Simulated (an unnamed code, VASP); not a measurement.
**Two plane-wave programs on K3RuW**

File INCAR:

```
SYSTEM = K3RuW
ALGO = Normal
EDIFF = 1E-7
EDIFFG = -0.08
ENCUT = 500
GGA = PE
GGA_COMPAT = .FALSE.
IBRION = 2
ISIF = 3
ISMEAR = 0
LASPH = .TRUE.
LCHARG = .FALSE.
LREAL = .FALSE.
LWAVE = .FALSE.
NELM = 120
NELMIN = 4
NSW = 36
PREC = Accurate
SIGMA = 0.2
```

KPOINTS

```
k-points
0
G
  3 3 3
  0 0 0
```

Contents of POSCAR:

```
K3RuW
1.0
    5.0641653500      0.0000000000      0.0000000000
    0.0000000000      5.0641653500      0.0000000000
    0.0000000000      0.0000000000      5.0641653500
K Ru W
3 1 1
Direct
    0.5000000000      0.0000000000      0.0000000000
    0.0000000000      0.5000000000      0.0000000000
    0.0000000000      0.0000000000      0.5000000000
    0.0000000000      0.0000000000      0.0000000000
    0.5000000000      0.5000000000      0.5000000000
```

Input for the unnamed code:

```yaml
crystal:
  lattice:
    - [5.06416535, 0.0, 0.0]
    - [0.0, 5.06416535, 0.0]
    - [0.0, 0.0, 5.06416535]
  atoms:
    - { symbol: K, position: [0.5, 0.0, 0.0] }
    - { symbol: K, position: [0.0, 0.5, 0.0] }
    - { symbol: K, position: [0.0, 0.0, 0.5] }
    - { symbol: Ru, position: [0.0, 0.0, 0.0] }
    - { symbol: W, position: [0.5, 0.5, 0.5] }
basis:
  ecutwfc: 420
kpoints:
  mp_grid: { grid: [3, 3, 3] }
hamiltonian:
  xc: pbe
scf:
  occupations: { method: gaussian, width: 0.2 }
  lower_state_search: "off"
output:
  forces: true
  stress: true
  eigenvalues: true
relax:
  adjacent_minimum: "off"
  f_tol: 0.08
  max_steps: 16
  cell: { stress_tol: 0.8 }
```

Change from the starting cell: species swapped into the NaOsO3 type (Pm-3m, No. 221).

Alike in both runs: task relaxation of cell and atoms; functional PBE; k mesh 3 × 3 × 3; occupations gaussian, width 0.2 eV; no spin polarisation.

```csv
,VASP,unnamed code
version,VASP 6.6.1,unnamed code
potentials or method,"VASP PAW PBE potentials, release 64 (K_sv, Ru_pv, W_sv)","scalar-relativistic, plane waves, PAW"
plane-wave cutoff (eV),500,420
valence electrons in the cell,55,57
```

The unnamed code gave:

* gap on the k mesh at the Fermi level, each at its own relaxed structure (eV): none
* relaxed volume (Å³/atom): 37.16
* relaxed length of the cell vector where the two differ most in proportion (Å): 5.706

Estimate VASP's values.

gap on the k mesh at the Fermi level, each at its own relaxed structure (eV): none; relaxed volume (Å³/atom): 40.24; relaxed length of the cell vector where the two differ most in proportion (Å): 5.860.

A gap of «none» marks a metal or a gap that the smearing closes. One of these differences is far larger than is usual between the two programs; its cause wasn't traced. VASP's potentials hold 55 valence electrons a cell and the unnamed code's 57, so a difference there can come from the potentials and not from the codes.

The k mesh is coarse, so the values compare programs but aren't converged. Spin-orbit coupling is off throughout. Noted on VASP's run: the volume moved by over 15 %.

Time and hardware:

- unnamed code: 5.1 s of wall time on 1 thread of an Intel Xeon 6975P-C (Granite Rapids), started by `dft run input.yaml --threads 1 --pin off --max-ram 2560MiB --backend cpu --events-out ev --progress --plain --runs-dir out`.

Each run was timed once on a host shared with other jobs, which can slow it. The unnamed code's time covers its whole relaxation, of 5 steps. The unnamed code was a development build. These times show the scale of the cost.
